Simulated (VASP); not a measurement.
# Co (P6_3/mmc) in VASP: notebook

Runs on Co. Level: r2SCAN. Tasks: single point.

Program: VASP 6.6.1. These are calculated values, not measurements. Logs are shortened: lines on timing, memory, paths and dates and some standing lists are left out, and cuts for length are marked.

## 1. The cell of the first run

It takes space group P6_3/mmc (No. 194, hexagonal). Conventional cell: a = 2.507 Å, b = 2.507 Å, c = 4.069 Å, α = 90.00°, β = 90.00°, γ = 120.00°. Co (site symmetry -6m2) has 12 Co at 2.50 to 2.51 Å within 3.3 Å.

## 2. Single point, r2SCAN, collinear spin, ferromagnetic start

File POSCAR:

```
Co
1.0
    2.5070990100      0.0000000000      0.0000000000
   -1.2535495000      2.1712114300      0.0000000000
    0.0000000000      0.0000000000      4.0686000000
Co
2
Direct
    0.3333333300      0.6666666700      0.2500000000
    0.6666666700      0.3333333300      0.7500000000
```

File INCAR.step1:

```
PREC     = Accurate       # precision mode
ENCUT    = 520            # plane-wave cutoff, eV
ISMEAR   = -1             # smearing method
SIGMA    = 0.1            # smearing width, eV
LREAL    = False          # projectors in reciprocal space
LASPH    = True           # aspherical terms in the spheres
NELM     = 150            # most SCF steps
ISPIN    = 2              # spin polarisation
MAGMOM   = 3.105 3.105    # initial moments
NUPDOWN  = 6.21           # fixed moment
LMAXMIX  = 4              # l up to which the mixer works
NBANDS   = 20             # bands
GGA      = PE             # functional
ALGO     = Normal         # electronic algorithm
EDIFF    = 1E-4           # SCF threshold, eV
LWAVE    = True           # write WAVECAR
LCHARG   = False          # write CHGCAR
```

File INCAR.step2:

```
PREC     = Accurate       # precision mode
ENCUT    = 520            # plane-wave cutoff, eV
EDIFF    = 1E-6           # SCF threshold, eV
ISMEAR   = -1             # smearing method
SIGMA    = 0.1            # smearing width, eV
LREAL    = False          # projectors in reciprocal space
LASPH    = True           # aspherical terms in the spheres
NELM     = 150            # most SCF steps
ALGO     = Normal         # electronic algorithm
ISIF     = 2              # what is computed and relaxed
LWAVE    = False          # write WAVECAR
LCHARG   = False          # write CHGCAR
ISPIN    = 2              # spin polarisation
MAGMOM   = 3.105 3.105    # initial moments
LORBIT   = 11             # projections on sites
NUPDOWN  = 6.21           # fixed moment
LMAXMIX  = 4              # l up to which the mixer works
METAGGA  = R2SCAN         # meta-GGA
LMIXTAU  = True         
NBANDS   = 20             # bands
ISTART   = 1
```

File KPOINTS:

```
regular mesh
0
Gamma
  13 13 7
```

Potentials or basis: VASP PAW PBE potentials, release 64 (Co).

The run is started by

```sh
$ cat potpaw_PBE.64/Co/POTCAR > POTCAR
$ cp INCAR.step1 INCAR
$ mpirun -np 1 vasp_std > vasp.out
$ cp INCAR.step2 INCAR
$ mpirun -np 1 vasp_std > vasp.out
```

OUTCAR:

```text
PREC = Accurate
   ENCUT = 520
   EDIFF = 1E-6
   ISMEAR = -1
   LREAL = False
   LASPH = True
   NELM = 150
   ISIF = 2
   ISPIN = 2
   LORBIT = 11
   NUPDOWN = 6.21
   METAGGA = R2SCAN
   ISTART = 1

 ion  position               nearest neighbor table
   1  0.333  0.667  0.250-   2 2.50   2 2.50   2 2.50   2 2.50   2 2.50   2 2.50
   2  0.667  0.333  0.750-   1 2.50   1 2.50   1 2.50   1 2.50   1 2.50   1 2.50

  LATTYP: Found a hexagonal cell.
 ALAT       =     2.5070990100
 C/A-ratio  =     1.6228318003

  Lattice vectors:

 A1 = (   2.5070990100,   0.0000000000,   0.0000000000)
 A2 = (  -1.2535495000,   2.1712114300,   0.0000000000)
 A3 = (   0.0000000000,   0.0000000000,   4.0686000000)

Analysis of symmetry for initial positions (statically):
=====================================================================
 Subroutine PRICEL returns:
 Original cell was already a primitive cell.

 Routine SETGRP: Setting up the symmetry group for a
 hexagonal supercell.

 Subroutine GETGRP returns: Found 24 space group operations
 (whereof 12 operations were pure point group operations)
 out of a pool of 24 trial point group operations.

The static configuration has the point symmetry D_3d.
 The point group associated with its full space group is D_6h.

Analysis of symmetry for dynamics (positions and initial velocities):
=====================================================================
 Subroutine PRICEL returns:
 Original cell was already a primitive cell.

 Routine SETGRP: Setting up the symmetry group for a
 hexagonal supercell.

 Subroutine GETGRP returns: Found 24 space group operations
 (whereof 12 operations were pure point group operations)
 out of a pool of 24 trial point group operations.

The dynamic configuration has the point symmetry D_3d.
 The point group associated with its full space group is D_6h.

Analysis of structural, dynamic, and magnetic symmetry:
=====================================================================
 Subroutine PRICEL returns:
 Original cell was already a primitive cell.

 Routine SETGRP: Setting up the symmetry group for a
 hexagonal supercell.

 Subroutine GETGRP returns: Found 24 space group operations
 (whereof 12 operations were pure point group operations)
 out of a pool of 24 trial point group operations.

The overall configuration has the point symmetry D_3d.
[... 112 lines left out ...]
   NUPDOWN=       6.2100    fix difference up-down
   EMIN   =  10.00;   EMAX   =-10.00  energy-range for DOS
   EFERMI =   0.00;   METHOD = LEGACY
   ISMEAR =    -1;   SIGMA  =   0.10  broadening in eV -4-tet -1-fermi 0-gaus
   EFERMI_NEDOS =   21; number of points for ismear=-14 and -15
   IALGO  =     38    algorithm
   IMIX   =      4    mixing-type and parameters
     AMIX     =   0.40;   BMIX     =  1.00
     AMIX_MAG =   1.60;   BMIX_MAG =  1.00
  volume/ion in A,a.u.               =      11.07        74.73
  Fermi-wavevector in a.u.,A,eV,Ry     =   1.527775  2.887077 31.757320  2.334097
  Thomas-Fermi vector in A             =   2.635625
   LORBIT       =     11    0 simple, 1 ext, 2 COOP (PROOUT), +10 PAW based schemes
   METAGGA = R2SCAN    functional components
   LHFCALC =     F    Hartree Fock is set to
   AEXX    =    0.0000 exact exchange contribution
   IVDW    =     0    specifies the selected vdW correction
   LEPSILON=     F    determine dielectric tensor
   LRPA    =     F    only Hartree local field effects (RPA)
 spin polarized calculation
  energy-cutoff  :      520.00
  volume of cell :       22.15
 maximum number of plane-waves:       608
 NGX is ok and might be reduce to    20

 number of electron      18.0000002 magnetization       6.2100001

 Free energy of the ion-electron system (eV)
  ---------------------------------------------------
  ext. energy  EPLUGINS =         0.00000000
  ---------------------------------------------------
  free energy    TOTEN  =       -22.64714799 eV

  energy without entropy =      -22.57246675  energy(sigma->0) =      -22.60980737

 E-fermi :   9.4437     XC(G=0): -14.6535

 val. band max:       16.1315288173   @ k =   0.4615   0.0000   0.4286
 cond. band min:       9.4441405946   @ k =   0.1538   0.0000   0.1429
 fundamental gap:     -6.6873882227
 Fermi energy:        16.1375680632

 spin component 1

 k-point     1 :       0.0000    0.0000    0.0000
  band No.  band energies     occupation
      1       0.0131      1.00000
      2       3.4209      1.00000
      3       5.4681      1.00000
      4       5.4681      1.00000
      5       5.6216      1.00000
      6       5.7411      1.00000
[... 541 lines left out ...]
     19      36.6012      0.00000
     20      37.4136      0.00000

 [... further k-points ...]

 spin component 2

 k-point     1 :       0.0000    0.0000    0.0000
  band No.  band energies     occupation
      1       0.9573      1.00000
      2       5.6072      1.00000
      3       8.5965      0.99979
      4       9.0934      0.97078
      5       9.0934      0.97077
      6       9.4401      0.50907
[... 541 lines left out ...]
     19      38.3782      0.00000
     20      39.3932      0.00000

 [... further k-points ...]
[... 5 lines left out ...]
  --------------------------------------------------------------------------------------
  -------------------------------------------------------------------------------------
  Total        4.0765530      4.0765530      7.4443666      0.0000000      0.0000000      0.0000000
  in kB      294.9069955    294.9069949    538.5421975      0.0000007      0.0000000      0.0000000
  external PRESSURE =     376.1187293 kB  Pullay stress =       0.0000000 kB

 VOLUME and BASIS-vectors are now :
 -----------------------------------------------------------------------------
  energy-cutoff  :      520.00
  volume of cell :       22.15
      direct lattice vectors                 reciprocal lattice vectors
     2.507099010  0.000000000  0.000000000     0.398867375  0.230286185  0.000000000
    -1.253549500  2.171211430  0.000000000     0.000000000  0.460572373  0.000000000
     0.000000000  0.000000000  4.068600000     0.000000000  0.000000000  0.245784791

 POSITION                                       TOTAL-FORCE (eV/Angst)
 -----------------------------------------------------------------------------------
     -0.00000      1.44747      1.01715         0.000000      0.000000      0.000000
      1.25355      0.72374      3.05145        -0.000000      0.000000      0.000000
 -----------------------------------------------------------------------------------
    total drift:                                0.000000     -0.000000     -0.000000

  FREE ENERGIE OF THE ION-ELECTRON SYSTEM (eV)
  ---------------------------------------------------
  free  energy   TOTEN  =       -22.6471479938 eV

  energy  without entropy=      -22.5724667453  energy(sigma->0) =      -22.60980737

 total charge

# of ion       s       p       d       tot
------------------------------------------
    1        0.556   0.731   6.915   8.202
    2        0.556   0.731   6.915   8.202
--------------------------------------------------
tot          1.112   1.462  13.829  16.403

 magnetization (x)

# of ion       s       p       d       tot
------------------------------------------
    1        0.077   0.236   2.702   3.015
    2        0.077   0.236   2.702   3.015
--------------------------------------------------
tot          0.154   0.471   5.405   6.030
```

Wall time 4.1 min (1 thread of AMD EPYC 7R13 (Zen 3), shared host); peak memory 0.15 GiB.

Results:

- Free energy: -22.6471 eV
- Pressure: 37.6 GPa
- Net moment: 6.21 μB per cell
- Site moments: Co +3.02 μB
- Valence electrons inside the program's atomic spheres: Co 8.20

Caveat: the stress differs along the axes, from 29 to 54 GPa; the PAW data sets were made with another functional, which shifts forces and pressure a little; the total moment is fixed, so each spin has its own Fermi level and the state may be an excited one.

(Continued in part 2 of 2.)
